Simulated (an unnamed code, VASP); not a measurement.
Two plane-wave programs on Ga3Se

```
Ga Se
1.0
     4.32361    0.00000    0.00000
     0.00000    4.32361    0.00000
     0.00000    0.00000    4.25876
Ga Se
3 1
Cartesian
  0.0000 2.1618 2.1294
  2.1618 0.0000 2.1294
  2.1618 2.1618 0.0000
  0.0000 0.0000 0.0000
```

Change from the starting cell: strain +0.000 along x and y, -0.015 along z, atoms carried along.

Alike in both runs: task single point; functional PBE; dispersion D3(BJ); k mesh 12 × 12 × 12; occupations gaussian, width 0.15 eV; no spin polarisation.

|  | VASP | unnamed code |
| --- | --- | --- |
| version | VASP 6.6.1 | unnamed code |
| potentials or method | VASP PAW PBE potentials, release 64 (Ga_d, Se) | scalar-relativistic, plane waves, PAW |
| plane-wave cutoff (eV) | 520 | 420 |
| valence electrons in the cell | 45 | 55 |

```csv
,VASP,unnamed code,unnamed code less VASP
gap on the k mesh at the Fermi level (eV),none,none,-
pressure (GPa),1.0,0.8,-0.19
```

A gap of «none» marks a metal or a gap that the smearing closes. VASP's potentials hold 45 valence electrons a cell and the unnamed code's 55, so a difference there can come from the potentials and not from the codes.

Time and hardware:

- unnamed code: 5.9 s of wall time on 2 threads of an Intel Xeon 6975P-C (Granite Rapids), started by `dft run input.yaml --threads 2 --pin off --max-ram 5120MiB --backend cpu --events-out ev --progress --plain --runs-dir out`.

Each run was timed once on a shared host, so it is rough. A time includes anything else that the run computed. The unnamed code was a development build.
